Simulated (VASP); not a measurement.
Wanted: the native input for a VASP 6.6.1 run.

* Task: single point
* Functional: PBE
* Potentials or basis: VASP PAW PBE potentials, release 64 (Ca_sv, O)
* Cutoff: 600 eV
* k mesh: 8 × 8 × 8
* Occupations: gaussian, width 0.02 eV
* Spin: no spin polarisation
* Dipole correction: no
* Further INCAR settings: ALGO = Normal; EDIFF = 1e-06; NBANDS = 15

The structure of CaO lies in POSCAR:

```
CaO
1.0
    0.0000000000      2.4153651019      2.4153651019
    2.4153651019      0.0000000000      2.4153651019
    2.4153651019      2.4153651019      0.0000000000
Ca O
1 1
Direct
    0.0000000000      0.0000000000      0.0000000000
    0.5000000000      0.5000000000      0.5000000000
```

These files were run (other wordings do the same):

INCAR

```
  PREC = Accurate
  ENCUT = 600
  EDIFF = 1E-6
  ISMEAR = 0
  SIGMA = 0.02
  LREAL = False
  LASPH = True
  NELM = 120
  ALGO = Normal
  ISIF = 2
  LWAVE = False
  LCHARG = False
  GGA = PE
  NBANDS = 15
  GGA_COMPAT = False
```

KPOINTS

```
Automatic mesh
0
Gamma
  8 8 8
```

Potentials or basis: VASP PAW PBE potentials, release 64 (Ca_sv, O).

Command:

```sh
$ cat potpaw_PBE.64/Ca_sv/POTCAR potpaw_PBE.64/O/POTCAR > POTCAR
$ mpirun -np 1 vasp_std > vasp.out
```

Results of the run:

```json
{
 "Pressure": "0.4 GPa",
 "Band gap on the k mesh": "3.64 eV (least direct gap 4.02 eV)"
}
```

It took 11 s on 1 thread of AMD EPYC 7R13 Processor (Zen 3), on a shared host, peak memory 0.13 GiB.
